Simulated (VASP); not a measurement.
Cu:

```
Cu
1.0
     2.53076    0.00000    0.00000
    -1.26538    2.19171    0.00000
     0.00000    0.00000    8.26182
Cu
4
Direct
  0.00000 0.00000 0.00000
  0.33333 0.66667 0.25000
  0.00000 0.00000 0.50000
  0.66667 0.33333 0.75000
```

This isn't the form of Cu at room conditions, which is fcc.

```yaml
Program: VASP 6.6.1
Task: relaxation of cell and atoms
Functional: BLYP
Dispersion: D3(BJ)
Potentials_or_basis: VASP PAW PBE potentials, release 64 (Cu)
Cutoff: 600 eV
k_mesh: 9 × 9 × 3
Occupations: gaussian, width 0.05 eV
Spin: no spin polarisation
```

At the start: pressure -3.8 GPa; volume 11.46 Å³/atom.

**Question.** Where does the relaxation end?

**Answer.** Over 4 steps the energy falls by 3.8 meV/atom and the volume is 11.18 Å³/atom (-2.4 %); space group P6_3/mmc (No. 194, to 0.1 Å) before and after.

Step by step:
```
step  energy change (eV)  largest force (eV/Å)  pressure (GPa)  volume (Å³)
   1              0.0000                0.0000           -3.85        45.83
   2             -0.0092                0.0000            2.72        44.02
   3             -0.0147                0.0000            0.12        44.70
   4             -0.0152                0.0000            0.10        44.72
```

Final structure:
```cif
data_structure
_symmetry_space_group_name_H-M 'P 1'
_symmetry_Int_Tables_number 1
_cell_length_a 2.5037
_cell_length_b 2.5037
_cell_length_c 8.2379
_cell_angle_alpha 90.000
_cell_angle_beta 90.000
_cell_angle_gamma 120.000
_cell_volume 44.72
loop_
_atom_site_label
_atom_site_type_symbol
_atom_site_fract_x
_atom_site_fract_y
_atom_site_fract_z
_atom_site_occupancy
Cu1 Cu 0.00000 0.00000 0.00000 1
Cu2 Cu 0.33333 0.66667 0.25000 1
Cu3 Cu 0.00000 0.00000 0.50000 1
Cu4 Cu 0.66667 0.33333 0.75000 1
```

Caveat: the dispersion term is far too large for a dense solid, which distorts pressure and volume; the PAW data sets were made with another functional, which shifts forces and pressure a little.

Cost: the BLYP+D3(BJ) cell relaxation behind this (4 atoms in its input) took 3.4 min on one MPI rank of Intel Xeon 6975P-C (Granite Rapids). The command was `mpirun -np 1 vasp_std > vasp.out`. The host was shared, so the time is rough.
